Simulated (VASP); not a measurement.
# TaN (Fm-3m) in VASP: a series of runs

Runs on TaN. Level: r2SCAN+U. Tasks: single point.

All numbers are computed with VASP 6.6.1; they aren't measurements. Logs are shortened: lines on timing, memory, paths and dates and some standing lists are left out, and cuts for length are marked.

## (1) The cell of the first run

The structure is cubic, space group Fm-3m (No. 225). Conventional cell: a = 4.358 Å, b = 4.358 Å, c = 4.358 Å, α = 90.00°, β = 90.00°, γ = 90.00°. Within 2.9 Å of Ta (site symmetry m-3m) lie 6 N at 2.18 Å. Within 2.9 Å of N (site symmetry m-3m) lie 6 Ta at 2.18 Å.

## (2) Single point, r2SCAN+U, collinear spin, zero start

The input, POSCAR:

```
TaN
1.0
    0.0000000000      2.1790013100      2.1790013100
    2.1790013100      0.0000000000      2.1790013100
    2.1790013100      2.1790013100      0.0000000000
Ta N
1 1
Direct
    0.5000000000      0.5000000000      0.5000000000
    0.0000000000      0.0000000000      0.0000000000
```

The input, INCAR.step1:

```
SYSTEM = TaN
PREC = Accurate ; ENCUT = 660
ISMEAR = 0 ; SIGMA = 0.05
LREAL = .FALSE. ; LASPH = .TRUE.
NELM = 200 ; ISPIN = 2
MAGMOM = 0 0 ; NUPDOWN = 0.0
LMAXMIX = 4 ; LDAU = .TRUE.
LDAUTYPE = 2 ; LDAUL = 2 -1
LDAUU = 4 0 ; LDAUJ = 0 0
NBANDS = 19 ; GGA = PE
ALGO = Normal ; EDIFF = 1E-5
LWAVE = .TRUE. ; LCHARG = .FALSE.
GGA_COMPAT = .FALSE.
```

The input, INCAR.step2:

```
SYSTEM = TaN
PREC = Accurate ; ENCUT = 660
EDIFF = 1E-6 ; ISMEAR = 0
SIGMA = 0.05 ; LREAL = .FALSE.
LASPH = .TRUE. ; NELM = 200
ALGO = Normal ; ISIF = 2
LWAVE = .FALSE. ; LCHARG = .TRUE.
ISPIN = 2 ; MAGMOM = 0 0
LORBIT = 11 ; NUPDOWN = 0.0
LMAXMIX = 4 ; LDAU = .TRUE.
LDAUTYPE = 2 ; LDAUL = 2 -1
LDAUU = 4 0 ; LDAUJ = 0 0
LDAUPRINT = 1 ; METAGGA = R2SCAN
LMIXTAU = .TRUE. ; LELF = .TRUE.
LVHAR = .TRUE. ; NBANDS = 19
ISTART = 1 ; GGA_COMPAT = .FALSE.
```

The input, KPOINTS:

```
regular mesh
0
G
  7 7 7
  0 0 0
```

Potentials or basis: VASP PAW PBE potentials, release 64 (Ta_pv, N).

Launch:

```
> cat potpaw_PBE.64/Ta_pv/POTCAR potpaw_PBE.64/N/POTCAR > POTCAR
> cp INCAR.step1 INCAR
> mpirun -np 1 vasp_std > vasp.out
> cp INCAR.step2 INCAR
> mpirun -np 1 vasp_std > vasp.out
```

OUTCAR:

```text
SYSTEM = TaN
   PREC = Accurate
   ENCUT = 660
   EDIFF = 1E-6
   ISMEAR = 0
   LREAL = .FALSE.
   LASPH = .TRUE.
   NELM = 200
   ISIF = 2
   ISPIN = 2
   LORBIT = 11
   NUPDOWN = 0.0
   METAGGA = R2SCAN
   ISTART = 1

 ion  position               nearest neighbor table
   1  0.500  0.500  0.500-   2 2.18   2 2.18   2 2.18   2 2.18   2 2.18   2 2.18
   2  0.000  0.000  0.000-   1 2.18   1 2.18   1 2.18   1 2.18   1 2.18   1 2.18

  LATTYP: Found a face centered cubic cell.
 ALAT       =     4.3580026200

  Lattice vectors:

 A1 = (   0.0000000000,   2.1790013100,   2.1790013100)
 A2 = (   2.1790013100,   0.0000000000,   2.1790013100)
 A3 = (   2.1790013100,   2.1790013100,   0.0000000000)

Analysis of symmetry for initial positions (statically):
=====================================================================
 Subroutine PRICEL returns:
 Original cell was already a primitive cell.

 Routine SETGRP: Setting up the symmetry group for a
 face centered cubic supercell.

 Subroutine GETGRP returns: Found 48 space group operations
 (whereof 48 operations were pure point group operations)
 out of a pool of 48 trial point group operations.

The static configuration has the point symmetry O_h .

Analysis of symmetry for dynamics (positions and initial velocities):
=====================================================================
 Subroutine PRICEL returns:
 Original cell was already a primitive cell.

 Routine SETGRP: Setting up the symmetry group for a
 face centered cubic supercell.

 Subroutine GETGRP returns: Found 48 space group operations
 (whereof 48 operations were pure point group operations)
 out of a pool of 48 trial point group operations.

The dynamic configuration has the point symmetry O_h .

Analysis of structural, dynamic, and magnetic symmetry:
=====================================================================
 Subroutine PRICEL returns:
 Original cell was already a primitive cell.

 Routine SETGRP: Setting up the symmetry group for a
 face centered cubic supercell.

 Subroutine GETGRP returns: Found 48 space group operations
 (whereof 48 operations were pure point group operations)
 out of a pool of 48 trial point group operations.

The overall configuration has the point symmetry O_h .

 Subroutine INISYM returns: Found 48 space group operations
 (whereof 48 operations are pure point group operations),
 and found     1 'primitive' translations

----------------------------------------------------------------------------------------

                                     Primitive cell

  volume of cell :      20.6920

  direct lattice vectors                    reciprocal lattice vectors
     0.000000000  2.179001310  2.179001310    -0.229462918  0.229462918  0.229462918
     2.179001310  0.000000000  2.179001310     0.229462918 -0.229462918  0.229462918
     2.179001310  2.179001310  0.000000000     0.229462918  0.229462918 -0.229462918

  length of vectors
     3.081573205  3.081573205  3.081573205     0.397441433  0.397441433  0.397441433

  position of ions in fractional coordinates (direct lattice)
     0.500000000  0.500000000  0.500000000
     0.000000000  0.000000000  0.000000000

  ion indices of the primitive-cell ions
   primitive index   ion index
                 1           1
                 2           2

----------------------------------------------------------------------------------------

 KPOINTS: regular mesh

Automatic generation of k-mesh.
 Grid dimensions read from file:
 generate k-points for:    7    7    7

 Generating k-lattice:
[... 68 lines left out ...]
   NELECT =      16.0000    total number of electrons
   NUPDOWN=       0.0000    fix difference up-down
   EMIN   =  10.00;   EMAX   =-10.00  energy-range for DOS
   EFERMI =   0.00;   METHOD = LEGACY
   ISMEAR =     0;   SIGMA  =   0.05  broadening in eV -4-tet -1-fermi 0-gaus
   EFERMI_NEDOS =   21; number of points for ismear=-14 and -15
   IALGO  =     38    algorithm
   IMIX   =      4    mixing-type and parameters
     AMIX     =   0.40;   BMIX     =  1.00
     AMIX_MAG =   1.60;   BMIX_MAG =  1.00
  volume/ion in A,a.u.               =      10.35        69.82
  Fermi-wavevector in a.u.,A,eV,Ry     =   1.502614  2.839528 30.719885  2.257848
  Thomas-Fermi vector in A             =   2.613831
   LORBIT       =     11    0 simple, 1 ext, 2 COOP (PROOUT), +10 PAW based schemes
 LDA+U is selected, type is set to LDAUTYPE =  2
   angular momentum for each species LDAUL =     2   -1
   U (eV)           for each species LDAUU =   4.0  0.0
   J (eV)           for each species LDAUJ =   0.0  0.0
   METAGGA = R2SCAN    functional components
   LHFCALC =     F    Hartree Fock is set to
   AEXX    =    0.0000 exact exchange contribution
   IVDW    =     0    specifies the selected vdW correction
   LEPSILON=     F    determine dielectric tensor
   LRPA    =     F    only Hartree local field effects (RPA)
 spin polarized calculation
 Gauss-broadening in eV      SIGMA  =   0.05
  energy-cutoff  :      660.00
  volume of cell :       20.69
 maximum number of plane-waves:       821
 NGX is ok and might be reduce to    28

 number of electron      16.0000001 magnetization       0.0000000

atom =   1  type =  1  l = 2

 onsite density matrix

spin component  1

  0.2637 -0.0000  0.0000  0.0000  0.0000
 -0.0000  0.2637  0.0000 -0.0000 -0.0000
  0.0000  0.0000  0.2011 -0.0000  0.0000
  0.0000 -0.0000 -0.0000  0.2637  0.0000
  0.0000 -0.0000  0.0000  0.0000  0.2011

spin component  2

  0.2637 -0.0000  0.0000  0.0000  0.0000
 -0.0000  0.2637  0.0000 -0.0000 -0.0000
  0.0000  0.0000  0.2011 -0.0000  0.0000
  0.0000 -0.0000 -0.0000  0.2637  0.0000
  0.0000 -0.0000  0.0000  0.0000  0.2011

 occupancies and eigenvectors

  o =  0.2011  v =  0.0000  0.0000 -0.0340 -0.0000  0.9994  0.0000  0.0000  0.0000  0.0000  0.0000      0.0000  0.0000  0.0000  0.0000  0.0000  0.0000  0.0000  0.0000  0.0000  0.0000
  o =  0.2011  v =  0.0000  0.0000  0.9994  0.0000  0.0340  0.0000  0.0000  0.0000  0.0000  0.0000      0.0000  0.0000  0.0000  0.0000  0.0000  0.0000  0.0000  0.0000  0.0000  0.0000
  o =  0.2011  v =  0.0000  0.0000  0.0000  0.0000  0.0000  0.0000  0.0000  0.0169  0.0000 -0.9999      0.0000  0.0000  0.0000  0.0000  0.0000  0.0000  0.0000  0.0000  0.0000  0.0000
  o =  0.2011  v =  0.0000  0.0000  0.0000  0.0000  0.0000  0.0000 -0.0000  0.9999  0.0000  0.0169      0.0000  0.0000  0.0000  0.0000  0.0000  0.0000  0.0000  0.0000  0.0000  0.0000
  o =  0.2637  v =  0.0000  0.0000  0.0000  0.0000  0.0000  1.0000  0.0000  0.0000  0.0000  0.0000      0.0000  0.0000  0.0000  0.0000  0.0000  0.0000  0.0000  0.0000  0.0000  0.0000
  o =  0.2637  v =  0.0000  0.0000  0.0000  0.0000  0.0000  0.0000  0.6444 -0.0000  0.7647 -0.0000      0.0000  0.0000  0.0000  0.0000  0.0000  0.0000  0.0000  0.0000  0.0000  0.0000
  o =  0.2637  v =  0.0000  0.0000  0.0000  0.0000  0.0000  0.0000 -0.7647 -0.0000  0.6444  0.0000      0.0000  0.0000  0.0000  0.0000  0.0000  0.0000  0.0000  0.0000  0.0000  0.0000
  o =  0.2637  v =  1.0000  0.0000  0.0000  0.0000  0.0000  0.0000  0.0000  0.0000  0.0000  0.0000      0.0000  0.0000  0.0000  0.0000  0.0000  0.0000  0.0000  0.0000  0.0000  0.0000
  o =  0.2637  v =  0.0000 -0.5711  0.0000 -0.8209  0.0000  0.0000  0.0000  0.0000  0.0000  0.0000      0.0000  0.0000  0.0000  0.0000  0.0000  0.0000  0.0000  0.0000  0.0000  0.0000
  o =  0.2637  v =  0.0000  0.8209 -0.0000 -0.5711 -0.0000  0.0000  0.0000  0.0000  0.0000  0.0000      0.0000  0.0000  0.0000  0.0000  0.0000  0.0000  0.0000  0.0000  0.0000  0.0000

 number of electron      16.0000001 magnetization      -0.0000000

 Free energy of the ion-electron system (eV)
  ---------------------------------------------------
  ext. energy  EPLUGINS =         0.00000000
  ---------------------------------------------------
  free energy    TOTEN  =       -55.93293890 eV

  energy without entropy =      -55.93224513  energy(sigma->0) =      -55.93259202

 E-fermi :  10.5047     XC(G=0): -14.6739

 val. band max:       10.3151830633   @ k =  -0.2857   0.1429   0.0000
 cond. band min:      10.5457373746   @ k =   0.2857   0.0000   0.0000
 fundamental gap:      0.2305543114
 Fermi energy:        10.5047005578

 spin component 1

 k-point     1 :       0.0000    0.0000    0.0000
  band No.  band energies     occupation
      1     -27.5553      1.00000
      2     -27.5553      1.00000
      3     -27.5553      1.00000
      4     -10.1281      1.00000
      5       5.9765      1.00000
      6       5.9765      1.00000
[... 416 lines left out ...]
      5       1.8140      1.00000
      6       2.7945      1.00000
[... 11 lines left out ...]
     18      31.0287      0.00000
     19      31.8683      0.00000
 Fermi energy:        10.5047005695

 spin component 2

 k-point     1 :       0.0000    0.0000    0.0000
  band No.  band energies     occupation
      1     -27.5553      1.00000
      2     -27.5553      1.00000
      3     -27.5553      1.00000
      4     -10.1281      1.00000
      5       5.9765      1.00000
      6       5.9765      1.00000
[... 417 lines left out ...]
      6       2.7945      1.00000
[... 11 lines left out ...]
     18      31.0287      0.00000
     19      31.8683      0.00000

------------------------ aborting loop because EDIFF is reached ----------------------------------------

  FORCE on cell =-STRESS in cart. coord.  units (eV):
  Direction    XX          YY          ZZ          XY          YZ          ZX
  --------------------------------------------------------------------------------------
  -------------------------------------------------------------------------------------
  Total        3.2052780      3.2052780      3.2052780      0.0000000      0.0000000      0.0000000
  in kB      248.1840215    248.1840215    248.1840215      0.0000000      0.0000000      0.0000000
  external PRESSURE =     248.1840215 kB  Pullay stress =       0.0000000 kB

 VOLUME and BASIS-vectors are now :
 -----------------------------------------------------------------------------
  energy-cutoff  :      660.00
  volume of cell :       20.69
      direct lattice vectors                 reciprocal lattice vectors
     0.000000000  2.179001310  2.179001310    -0.229462918  0.229462918  0.229462918
     2.179001310  0.000000000  2.179001310     0.229462918 -0.229462918  0.229462918
     2.179001310  2.179001310  0.000000000     0.229462918  0.229462918 -0.229462918

 POSITION                                       TOTAL-FORCE (eV/Angst)
 -----------------------------------------------------------------------------------
      2.17900      2.17900      2.17900         0.000000      0.000000      0.000000
      0.00000      0.00000      0.00000        -0.000000      0.000000      0.000000
 -----------------------------------------------------------------------------------
    total drift:                                0.000000      0.000000      0.000000

  FREE ENERGIE OF THE ION-ELECTRON SYSTEM (eV)
  ---------------------------------------------------
  free  energy   TOTEN  =       -55.9329389050 eV

  energy  without entropy=      -55.9322451269  energy(sigma->0) =      -55.93259202

 total charge

# of ion       s       p       d       tot
------------------------------------------
    1        0.300   6.249   2.337   8.886
    2        1.240   2.612   0.000   3.852
--------------------------------------------------
tot          1.540   8.862   2.337  12.739

 magnetization (x)

# of ion       s       p       d       tot
------------------------------------------
    1        0.000   0.000   0.000   0.000
    2       -0.000  -0.000   0.000  -0.000
--------------------------------------------------
tot         -0.000  -0.000   0.000  -0.000
```

Wall time 88 s (1 thread of Intel Xeon (Emerald Rapids), shared host); peak memory 0.2 GiB.

What came out:

```
Free energy                                           : -55.9329 eV
Pressure                                              : 24.8 GPa
Net moment                                            : 0.00 μB per cell
Valence electrons inside the program's atomic spheres : Ta 8.89; N 3.85
```

Eigenvalues of the final occupation matrices:
```
    site  spin  trace               eigenvalues
site 1 d     1   1.19  0.20 0.20 0.26 0.26 0.26
site 1 d     2   1.19  0.20 0.20 0.26 0.26 0.26
```

Caveat: the cell stands under pressure; the PAW data sets were made with another functional, which shifts forces and pressure a little; spin-orbit coupling is left out, which moves the levels of the heavy elements; the total moment is fixed, so each spin has its own Fermi level.

## (3) Single point, r2SCAN+U, collinear spin

POSCAR is that of step 2.

The input, INCAR.step1:

```
SYSTEM = TaN
PREC = Accurate ; ENCUT = 660
ISMEAR = 0 ; SIGMA = 0.05
LREAL = .False. ; LASPH = .True.
NELM = 200 ; ISPIN = 2
MAGMOM = 0.5 0 ; NUPDOWN = 0.5
LMAXMIX = 4 ; LDAU = .True.
LDAUTYPE = 2 ; LDAUL = 2 -1
LDAUU = 4 0 ; LDAUJ = 0 0
NBANDS = 19 ; GGA = PE
ALGO = Normal ; EDIFF = 1E-5
LWAVE = .True. ; LCHARG = .False.
GGA_COMPAT = .False.
```

The input, INCAR.step2:

```
SYSTEM = TaN
PREC = Accurate ; ENCUT = 660
EDIFF = 1E-6 ; ISMEAR = 0
SIGMA = 0.05 ; LREAL = .False.
LASPH = .True. ; NELM = 200
ALGO = Normal ; ISIF = 2
LWAVE = .False. ; LCHARG = .False.
ISPIN = 2 ; MAGMOM = 0.5 0
LORBIT = 11 ; NUPDOWN = 0.5
LMAXMIX = 4 ; LDAU = .True.
LDAUTYPE = 2 ; LDAUL = 2 -1
LDAUU = 4 0 ; LDAUJ = 0 0
LDAUPRINT = 1 ; METAGGA = R2SCAN
LMIXTAU = .True. ; NBANDS = 19
ISTART = 1 ; GGA_COMPAT = .False.
```

The input, KPOINTS:

```
Automatic mesh
0
Gamma
  7 7 7
  0 0 0
```

Potentials or basis: VASP PAW PBE potentials, release 64 (Ta_pv, N).

Launch:

```
> cat potpaw_PBE.64/Ta_pv/POTCAR potpaw_PBE.64/N/POTCAR > POTCAR
> cp INCAR.step1 INCAR
> mpirun -np 1 vasp_std > vasp.out
> cp INCAR.step2 INCAR
> mpirun -np 1 vasp_std > vasp.out
```

Run time: 1.7 min. Hardware: 1 thread of Intel Xeon 8481C, shared host; peak memory 0.2 GiB.

It converged, with:

```
Free energy                                           : -55.7876 eV
Pressure                                              : 27.2 GPa
Net moment                                            : 0.50 μB per cell
Site moments                                          : Ta +0.34; N +0.04 μB
Valence electrons inside the program's atomic spheres : Ta 8.91; N 3.85
```

Eigenvalues of the final occupation matrices:
```tsv
site	spin	trace	eigenvalues
site 1 d	1	1.38	0.20 0.20 0.32 0.32 0.32
site 1 d	2	1.04	0.20 0.20 0.21 0.21 0.21
```

Caveat: the cell stands under pressure; the PAW data sets were made with another functional, which shifts forces and pressure a little; spin-orbit coupling is left out, which moves the levels of the heavy elements; the total moment is fixed, so each spin has its own Fermi level and the state may be an excited one.
